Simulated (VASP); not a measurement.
# Al15N16 (a cell with a defect) in VASP: further runs

Al15N16 (a cell with a defect) is run at these levels: PBE; tasks: single point.

Everything below comes from runs of VASP 6.6.1. Logs are shortened: lines on timing, memory, paths and dates and some standing lists are left out, and cuts for length are marked.

**1. The cell of the first run**

The cell holds a defect, 31 atoms: a = 6.260 Å, b = 6.260 Å, c = 10.036 Å, α = 90.00°, β = 90.00°, γ = 120.00°.

**2. Single point, PBE, collinear spin**

Input file INCAR:

```
SYSTEM = Al15N16
PREC = Accurate ; ENCUT = 520
EDIFF = 1E-6 ; ISMEAR = -1
SIGMA = 0.01 ; LREAL = Auto
LASPH = .True. ; NELM = 200
ALGO = Normal ; ISIF = 2
LWAVE = .False. ; LCHARG = .False.
ISPIN = 2 ; MAGMOM = 0 0 0 0 0 0 0 0 0 0 0 0 0 0 0 0.33 -0.07 0.05 0.29 0.54 -0.1 0.04 0.02 0.11 -0.5 0.03 0.02 0.01 0.03 0.01 0
LORBIT = 11 ; NUPDOWN = 1.0
GGA = PE ; NBANDS = 88
GGA_COMPAT = .False.
```

Input file KPOINTS:

```
Automatic mesh
0
Gamma
  1 1 1
  0 0 0
```

Input file POSCAR:

```
Al15N16
1.0
    6.2604124000      0.0000000600      0.0000000000
   -3.1302062500      5.4216761500      0.0000000000
    0.0000000000      0.0000000000     10.0361163400
Al N
15 16
Direct
    0.2667606488      0.1723632984      0.2853741331
    0.3468428856      0.1624265181      0.7431417440
    0.1683898154      0.3372792729      0.9946907411
    0.3207129789      0.6814907196      0.2415274911
    0.1638656014      0.8182541464      0.5073170565
    0.3405348791      0.6690536062      0.7573812162
    0.1630117660      0.8463109679      1.0036173016
    0.8111907409      0.1664828231      0.2326786499
    0.6890870252      0.3269250891      0.5004388979
    0.8413987328      0.1615456042      0.7562162238
    0.6668025157      0.3400979529      0.9974667153
    0.8170876535      0.6658783836      0.2483370973
    0.6749062801      0.8251106919      0.5008203203
    0.8383935158      0.6632815849      0.7478642879
    0.6630106942      0.8321992748      0.9984134959
    0.3524578276      0.1503902034      0.4619138363
    0.1514067849      0.3458784588      0.1915623469
    0.3377223376      0.1720877371      0.9399340024
    0.1795167517      0.3322889342      0.7396904090
    0.3591988370      0.7069798845      0.4302857653
    0.1505745023      0.8550553118      0.2008141329
    0.3293290473      0.6767696703      0.9524834783
    0.1707789631      0.8254423293      0.6949962280
    0.8198665737      0.1412848960      0.4222919361
    0.6636530476      0.3465374744      0.1862506309
    0.8297991417      0.1649692688      0.9494415646
    0.6845098828      0.3293697206      0.6913111372
    0.8358740542      0.6557658280      0.4473720559
    0.6515413200      0.8295202141      0.1861564710
    0.8333070335      0.6720591288      0.9377441115
    0.6707072971      0.8317114182      0.6918716130
```

Potentials or basis: VASP PAW PBE potentials, release 64 (Al, N).

Launch:

```console
> cat potpaw_PBE.64/Al/POTCAR potpaw_PBE.64/N/POTCAR > POTCAR
> mpirun -np 1 vasp_gam > vasp.out
```

OUTCAR:

```text
SYSTEM = Al15N16
   PREC = Accurate
   ENCUT = 520
   EDIFF = 1E-6
   ISMEAR = -1
   LREAL = Auto
   LASPH = .True.
   NELM = 200
   ISIF = 2
   ISPIN = 2
   LORBIT = 11
   NUPDOWN = 1.0
   GGA = PE

 ion  position               nearest neighbor table
   1  0.267  0.172  0.285-  17 1.84  16 1.88  21 1.94  25 2.38   8 2.88   5 2.98  12 3.03   4 3.06
                             9 3.17   3 3.25   4 3.28  12 3.30   7 3.36
   2  0.347  0.162  0.743-  19 1.83  23 1.89  27 1.90  18 1.98   5 3.01   9 3.06   6 3.07  11 3.09
                            10 3.10  14 3.11   7 3.13  14 3.15  10 3.16   3 3.17   6 3.19
   3  0.168  0.337  0.995-  22 1.89  26 1.89  18 1.90  17 1.98  19 2.56  10 2.98   6 2.98   7 3.06
                             8 3.08  15 3.10   4 3.10  11 3.11  11 3.15  15 3.16   2 3.17   7 3.20
   4  0.321  0.681  0.242-  29 1.88  17 1.89  20 1.91  21 1.91   7 2.96   8 3.05   1 3.06  15 3.07
                             3 3.10  12 3.11   5 3.11  12 3.16   8 3.21  13 3.24   1 3.28
   5  0.164  0.818  0.507-  20 1.85  16 1.86  28 1.88  23 1.88   1 2.98  14 2.99   2 3.01   9 3.03
                             6 3.07  13 3.08   4 3.11  13 3.18  12 3.21   9 3.24
   6  0.341  0.669  0.757-  19 1.84  23 1.88  31 1.91  22 1.96  15 2.98   3 2.98   5 3.07   2 3.07
                            10 3.11  14 3.13   7 3.13  14 3.14  13 3.15  10 3.15   2 3.19
   7  0.163  0.846  0.004-  18 1.88  22 1.89  30 1.91  21 1.98   4 2.96   3 3.06  15 3.09  12 3.09
                            14 3.11  11 3.12   2 3.13   6 3.13  11 3.14  15 3.18   3 3.20   1 3.36
   8  0.811  0.166  0.233-  25 1.84  29 1.89  17 1.89  24 1.91   1 2.88  11 2.92  15 2.97   4 3.05
                             3 3.08   9 3.10  12 3.11  12 3.16   4 3.21  13 3.27
   9  0.689  0.327  0.500-  28 1.86  16 1.87  24 1.89  27 1.92   5 3.03   2 3.06  14 3.08  10 3.09
                             8 3.10  13 3.10  12 3.14  13 3.16   1 3.17   5 3.24
  10  0.841  0.162  0.756-  19 1.84  27 1.88  31 1.90  26 1.94   3 2.98  15 3.02  11 3.09   9 3.09
[... 13 lines left out ...]
  18  0.338  0.172  0.940-  11 1.88   7 1.88   3 1.90   2 1.98
  19  0.180  0.332  0.740-   2 1.83   6 1.84  10 1.84   3 2.56
  20  0.359  0.707  0.430-   5 1.85  13 1.87   4 1.91
  21  0.151  0.855  0.201-  12 1.88   4 1.91   1 1.94   7 1.98
  22  0.329  0.677  0.952-  15 1.87   3 1.89   7 1.89   6 1.96
  23  0.171  0.825  0.695-   6 1.88  14 1.88   5 1.88   2 1.89
  24  0.820  0.141  0.422-  13 1.89   9 1.89   8 1.91
  25  0.664  0.347  0.186-   8 1.84  12 1.84  11 1.90   1 2.38
  26  0.830  0.165  0.949-  15 1.87   3 1.89  11 1.90  10 1.94
  27  0.685  0.329  0.691-  10 1.88  14 1.90   2 1.90   9 1.92
  28  0.836  0.656  0.447-   9 1.86  13 1.87   5 1.88  12 2.00
  29  0.652  0.830  0.186-   4 1.88  15 1.89   8 1.89  12 1.89
  30  0.833  0.672  0.938-  15 1.89  11 1.90   7 1.91  14 1.91
  31  0.671  0.832  0.692-  10 1.90  14 1.91   6 1.91  13 1.92

  LATTYP: Found a hexagonal cell.
 ALAT       =     6.2604124000
 C/A-ratio  =     1.6031078624

  Lattice vectors:

 A1 = (   6.2604124000,   0.0000000600,   0.0000000000)
 A2 = (  -3.1302062500,   5.4216761500,   0.0000000000)
 A3 = (   0.0000000000,   0.0000000000,  10.0361163400)

Analysis of symmetry for initial positions (statically):
=====================================================================
 Subroutine PRICEL returns:
 Original cell was already a primitive cell.

 Routine SETGRP: Setting up the symmetry group for a
 hexagonal supercell.

 Subroutine GETGRP returns: Found  1 space group operations
 (whereof  1 operations were pure point group operations)
 out of a pool of 24 trial point group operations.

The static configuration has the point symmetry C_1 .

Analysis of symmetry for dynamics (positions and initial velocities):
=====================================================================
 Subroutine PRICEL returns:
 Original cell was already a primitive cell.

 Routine SETGRP: Setting up the symmetry group for a
 hexagonal supercell.

 Subroutine GETGRP returns: Found  1 space group operations
 (whereof  1 operations were pure point group operations)
 out of a pool of 24 trial point group operations.

The dynamic configuration has the point symmetry C_1 .

Analysis of structural, dynamic, and magnetic symmetry:
=====================================================================
 Subroutine PRICEL returns:
 Original cell was already a primitive cell.

 Routine SETGRP: Setting up the symmetry group for a
 hexagonal supercell.

 Subroutine GETGRP returns: Found  1 space group operations
 (whereof  1 operations were pure point group operations)
 out of a pool of 24 trial point group operations.

The overall configuration has the point symmetry C_1 .

 Subroutine INISYM returns: Found  1 space group operations
 (whereof  1 operations are pure point group operations),
 and found     1 'primitive' translations

----------------------------------------------------------------------------------------

[... 110 lines left out ...]
   total plane-waves  NPLWV = 184320
   dimension x,y,z NGX =    48 NGY =   48 NGZ =   80
   dimension x,y,z NGXF=    96 NGYF=   96 NGZF=  160
   ions per type =              15  16
   NGX,Y,Z   is equivalent  to a cutoff of  12.75, 12.75, 13.25 a.u.
   NGXF,Y,Z  is equivalent  to a cutoff of  25.49, 25.49, 26.50 a.u.
 SYSTEM =  Al15N16
   PREC   = accura    normal or accurate (medium, high low for compatibility)
   ISTART =      0    job   : 0-new  1-cont  2-samecut
   ICHARG =      2    charge: 1-file 2-atom 10-const
   ISPIN  =      2    spin polarized calculation?
   LNONCOLLINEAR =      F non collinear calculations
   LSORBIT =      F    spin-orbit coupling
   LASPH  =      T    aspherical Exc in radial PAW
   ENCUT  =  520.0 eV  38.22 Ry    6.18 a.u.  11.64 11.64 18.66*2*pi/ulx,y,z
   NELM   =    200;   NELMIN=  2; NELMDL= -5     # of ELM steps
   EDIFF  = 0.1E-05   stopping-criterion for ELM
   LREAL  =      T    real-space projection
   EDIFFG = 0.1E-04   stopping-criterion for IOM
   NSW    =      0    number of steps for IOM
   IBRION =     -1    ionic relax: 0-MD 1-quasi-New 2-CG
   NFREE  =      0    steps in history (QN), initial steepest desc. (CG)
   ISIF   =      2    stress and relaxation
   ISYM   =      2    0-nonsym 1-usesym 2-fastsym
   POTIM  = 0.5000    time-step for ionic-motion
   TEBEG  =    0.0;   TEEND  =   0.0 temperature during run
   PSTRESS=    0.0 pullay stress
   NELECT =     125.0000    total number of electrons
   NUPDOWN=       1.0000    fix difference up-down
   EMIN   =  10.00;   EMAX   =-10.00  energy-range for DOS
   EFERMI =   0.00;   METHOD = LEGACY
   ISMEAR =    -1;   SIGMA  =   0.01  broadening in eV -4-tet -1-fermi 0-gaus
   EFERMI_NEDOS =   21; number of points for ismear=-14 and -15
   IALGO  =     38    algorithm
   IMIX   =      4    mixing-type and parameters
     AMIX     =   0.40;   BMIX     =  1.00
     AMIX_MAG =   1.60;   BMIX_MAG =  1.00
  volume/ion in A,a.u.               =      10.99        74.15
  Fermi-wavevector in a.u.,A,eV,Ry     =   1.172044  2.214843 18.690164  1.373688
  Thomas-Fermi vector in A             =   2.308479
   LORBIT       =     11    0 simple, 1 ext, 2 COOP (PROOUT), +10 PAW based schemes
   GGA     = PE    functional components
   LHFCALC =     F    Hartree Fock is set to
   AEXX    =    0.0000 exact exchange contribution
   IVDW    =     0    specifies the selected vdW correction
   LEPSILON=     F    determine dielectric tensor
   LRPA    =     F    only Hartree local field effects (RPA)
 spin polarized calculation
  energy-cutoff  :      520.00
  volume of cell :      340.65
 maximum number of plane-waves:      4582
 NGX is ok and might be reduce to    48

 number of electron     125.0000002 magnetization       1.0000009

 Free energy of the ion-electron system (eV)
  ---------------------------------------------------
  ext. energy  EPLUGINS =         0.00000000
  ---------------------------------------------------
  free energy    TOTEN  =      -216.23000324 eV

  energy without entropy =     -216.22999409  energy(sigma->0) =     -216.22999866

 E-fermi :   6.1533     XC(G=0): -10.5561

 val. band max:        5.9214815261   @ k =   0.0000   0.0000   0.0000
 cond. band min:       6.1234242529   @ k =   0.0000   0.0000   0.0000
 fundamental gap:      0.2019427268
 Fermi energy:         6.0224528883

 spin component 1

 k-point     1 :       0.0000    0.0000    0.0000
  band No.  band energies     occupation
      1      -9.5630      1.00000
      2      -8.8145      1.00000
      3      -8.6050      1.00000
      4      -7.7646      1.00000
      5      -7.6780      1.00000
      6      -7.5806      1.00000
[... 66 lines left out ...]
     73      11.4691      0.00000
     74      11.6459      0.00000
 Fermi energy:         6.1532762910

 spin component 2

 k-point     1 :       0.0000    0.0000    0.0000
  band No.  band energies     occupation
      1      -9.5528      1.00000
      2      -8.6493      1.00000
      3      -8.6098      1.00000
      4      -7.6801      1.00000
      5      -7.6644      1.00000
      6      -7.6061      1.00000
[... 66 lines left out ...]
     73      11.4789      0.00000
     74      11.7012      0.00000
 [bands above 74 left out]

------------------------ aborting loop because EDIFF is reached ----------------------------------------

  FORCE on cell =-STRESS in cart. coord.  units (eV):
  Direction    XX          YY          ZZ          XY          YZ          ZX
  --------------------------------------------------------------------------------------
  -------------------------------------------------------------------------------------
  Total       13.1315078     15.8126977    -11.4628855      1.6141655     -2.5335701      3.9120667
  in kB       61.7622308     74.3728367    -53.9140965      7.5920042    -11.9162963     18.3998645
  external PRESSURE =      27.4069903 kB  Pullay stress =       0.0000000 kB

 VOLUME and BASIS-vectors are now :
 -----------------------------------------------------------------------------
  energy-cutoff  :      520.00
  volume of cell :      340.65
      direct lattice vectors                 reciprocal lattice vectors
     6.260412400  0.000000060  0.000000000     0.159733885  0.092222403  0.000000000
    -3.130206250  5.421676150  0.000000000    -0.000000002  0.184444804  0.000000000
     0.000000000  0.000000000 10.036116340     0.000000000  0.000000000  0.099640136

 POSITION                                       TOTAL-FORCE (eV/Angst)
 -----------------------------------------------------------------------------------
      1.13050      0.93450      2.86405         2.323323     -0.156242     -2.020279
      1.66295      0.88062      7.45826         0.006155     -0.016834      0.131793
     -0.00156      1.82862      9.98283        -0.093506      0.026347      0.030704
     -0.12541      3.69482      2.42400         0.091805      0.018324      0.060688
     -1.53544      4.43631      5.09149        -0.130232      0.053578     -0.033469
      0.03761      3.62739      7.60117         0.001586      0.012376      0.031154
[... 23 lines left out ...]
      3.11316      3.64369      9.41131         0.001767     -0.042359      0.120990
      1.59548      4.50927      6.94370        -0.001699     -0.014961      0.075873
 -----------------------------------------------------------------------------------
    total drift:                               -0.002494     -0.009070      0.002171

  FREE ENERGIE OF THE ION-ELECTRON SYSTEM (eV)
  ---------------------------------------------------
  free  energy   TOTEN  =      -216.2300032360 eV

  energy  without entropy=     -216.2299940929  energy(sigma->0) =     -216.22999866

 total charge

# of ion       s       p       d       tot
------------------------------------------
    1        0.354   0.394   0.000   0.748
    2        0.338   0.443   0.000   0.780
    3        0.330   0.431   0.000   0.761
    4        0.336   0.443   0.000   0.780
    5        0.357   0.466   0.000   0.822
    6        0.343   0.449   0.000   0.792
[... 23 lines left out ...]
   30        1.195   2.683   0.000   3.878
   31        1.196   2.668   0.000   3.864
--------------------------------------------------
tot         24.502  48.833   0.000  73.335

 magnetization (x)

# of ion       s       p       d       tot
------------------------------------------
    1       -0.002  -0.003   0.000  -0.005
    2        0.000   0.003   0.000   0.003
    3        0.001   0.002   0.000   0.003
    4       -0.001  -0.002   0.000  -0.004
    5       -0.003  -0.005   0.000  -0.007
    6        0.001   0.003   0.000   0.003
[... 23 lines left out ...]
   30       -0.001  -0.013   0.000  -0.014
   31       -0.000  -0.006   0.000  -0.007
--------------------------------------------------
tot          0.009   0.697   0.000   0.705
```

Wall time 5.3 min (1 thread of Intel Xeon (Emerald Rapids), shared host); peak memory 0.55 GiB.

What came out:

| Item | Value |
| --- | --- |
| Free energy | -216.2300 eV |
| Pressure | 2.7 GPa |
| Largest force | 3.083 eV/Å |
| Net moment | 1.00 μB per cell |
| Site moments | Al -0.01, +0.00, -0.00 (each value once); N +0.39, +0.02, -0.10, -0.29, +0.47, -0.03, -0.01, -0.04 (each value once) μB |
| Valence electrons inside the program's atomic spheres | Al 0.75, 0.78, 0.76, 0.82, 0.79, 0.77, 0.80, 0.81 (each value once); N 3.76, 3.88, 3.86, 3.82, 3.75, 3.85, 3.90, 3.73, 3.84, 3.87, 3.89 (each value once) |

Forces on the atoms (eV/Å):
```
Al   2.323 -0.156 -2.020
Al   0.006 -0.017  0.132
Al  -0.094  0.026  0.031
Al   0.092  0.018  0.061
Al  -0.130  0.054 -0.033
Al   0.002  0.012  0.031
Al   0.002 -0.028  0.022
Al   0.059  0.159  0.153
Al  -0.270  0.161  0.130
Al  -0.088 -0.002  0.033
Al  -0.070 -0.013  0.355
Al   0.081 -0.113 -0.108
Al  -0.030 -0.013  0.062
Al  -0.011 -0.010  0.085
Al   0.003  0.045  0.091
N   -0.150 -0.042 -0.366
N   -0.030 -0.052  0.044
N   -0.095  0.022  0.043
N   -0.044 -0.028  0.037
N   -0.031  0.101  0.024
N    0.028  0.063 -0.015
N    0.013  0.029  0.000
N   -0.018  0.035  0.003
N   -0.815 -0.019  0.370
N   -0.572 -0.406  0.446
N   -0.081  0.036  0.048
N   -0.104  0.015  0.048
N   -0.050  0.088  0.012
N    0.075  0.091  0.086
N    0.002 -0.042  0.121
N   -0.002 -0.015  0.076
```

Stress tensor (GPa, compression positive):
```
 6.18  0.76  1.84
 0.76  7.44 -1.19
 1.84 -1.19 -5.39
```

Caveat: the k points lie up to 1.16 Å⁻¹ apart, too coarse for converged energies, forces and pressures; the total moment is fixed, so each spin has its own Fermi level and the state may be an excited one.

**3. Single point, PBE**

Input file INCAR:

```
SYSTEM = Al15N16
PREC = Accurate
ENCUT = 520
EDIFF = 1E-6
ISMEAR = -1
SIGMA = 0.01
LREAL = Auto
LASPH = .True.
NELM = 120
ALGO = Normal
ISIF = 2
LWAVE = .False.
LCHARG = .False.
GGA = PE
NELECT = 128.0
NBANDS = 84
GGA_COMPAT = .False.
```

KPOINTS is that of step 2.

Input file POSCAR:

```
Al15N16
1.0
    6.2604124000      0.0000000600      0.0000000000
   -3.1302062500      5.4216761500      0.0000000000
    0.0000000000      0.0000000000     10.0361163400
Al N
15 16
Direct
    0.3189519851      0.3099674223      0.3325281301
    0.3331393810      0.1589997182      0.7316164691
    0.1649791593      0.3282964421      0.9801878203
    0.3310334494      0.6834744233      0.2268294750
    0.1859562849      0.8117867735      0.4907712140
    0.3365257159      0.6592996116      0.7551726926
    0.1632519774      0.8342781577      0.9990629503
    0.8178784560      0.1806013351      0.2458804697
    0.6811199880      0.3225841807      0.5001821252
    0.8309994494      0.1650847312      0.7551262603
    0.6488420394      0.3345229244      1.0097011291
    0.8364626432      0.6795296967      0.2474787972
    0.6768504020      0.8326351177      0.4879022756
    0.8362866969      0.6634734075      0.7433055524
    0.6694815509      0.8411501967      0.9986812289
    0.3427871800      0.1506674240      0.4823407617
    0.1519807706      0.3410804961      0.1841827991
    0.3347795373      0.1555529981      0.9377732064
    0.1640302407      0.3250555624      0.7531093447
    0.3609935848      0.6437022208      0.4102204339
    0.1398165405      0.8059319426      0.1790343933
    0.3412825649      0.6762831047      0.9469124986
    0.1693937702      0.8125422596      0.6885553899
    0.8076680891      0.1467453846      0.4278683960
    0.6406985639      0.3516868047      0.2054086392
    0.8170032201      0.1706415000      0.9498535765
    0.6765513404      0.3336755847      0.6922161686
    0.8499422801      0.6646217607      0.4462034764
    0.6740916926      0.8491226389      0.1839422679
    0.8272311435      0.6693358013      0.9345130808
    0.6671467245      0.8323095727      0.6868784464
```

Potentials or basis: VASP PAW PBE potentials, release 64 (Al, N).

Launch:

```console
> cat potpaw_PBE.64/Al/POTCAR potpaw_PBE.64/N/POTCAR > POTCAR
> mpirun -np 1 vasp_gam > vasp.out
```

Wall time 74 s (1 thread of Intel Xeon 8481C, shared host); peak memory 0.41 GiB.

Results (log left out):

* Free energy: -195.3121 eV
* Largest force: 0.017 eV/Å

Forces in eV/Å, atoms in the order of the input:
```
Al   0.004  0.003  0.001
Al   0.005 -0.003 -0.001
Al  -0.002 -0.003 -0.004
Al   0.014 -0.005  0.006
Al  -0.006 -0.005  0.003
Al   0.004  0.000  0.003
Al   0.004  0.003 -0.008
Al   0.005 -0.001 -0.012
Al  -0.008  0.011  0.010
Al  -0.004  0.000 -0.002
Al   0.005 -0.002 -0.004
Al  -0.012  0.004  0.004
Al   0.005 -0.005  0.004
Al   0.006 -0.003 -0.002
Al  -0.002  0.003 -0.006
N    0.007  0.000 -0.003
N   -0.011  0.004 -0.002
N   -0.007 -0.002  0.005
N    0.003  0.000 -0.005
N   -0.002  0.011  0.003
N   -0.001 -0.003  0.001
N   -0.003  0.001 -0.002
N    0.000  0.004  0.004
N   -0.003  0.000  0.000
N    0.011  0.001 -0.006
N    0.003 -0.003  0.000
N   -0.002 -0.003 -0.005
N   -0.005 -0.008 -0.001
N   -0.005 -0.004  0.011
N   -0.001  0.006  0.007
N   -0.002  0.000  0.001
```

Levels at points of the mesh, in eV from the Fermi level:
| k point | band 60 | band 61 | band 62 | band 63 | band 64 | band 65 | band 66 | band 67 | band 68 | band 69 |
| --- | --- | --- | --- | --- | --- | --- | --- | --- | --- | --- |
| (0.00, 0.00, 0.00) | -1.16 | -0.99 | -0.85 | -0.43 | -0.26 | 2.30 | 3.41 | 3.53 | 3.68 | 3.76 |

Caveat: the k points lie up to 1.16 Å⁻¹ apart, too coarse for converged energies, forces and pressures; the cell carries a net charge on a neutralising background, which shifts energy and pressure; the cell is charged against a uniform background, so pressure and absolute levels hang on convention.

[end of part 1 of 2]
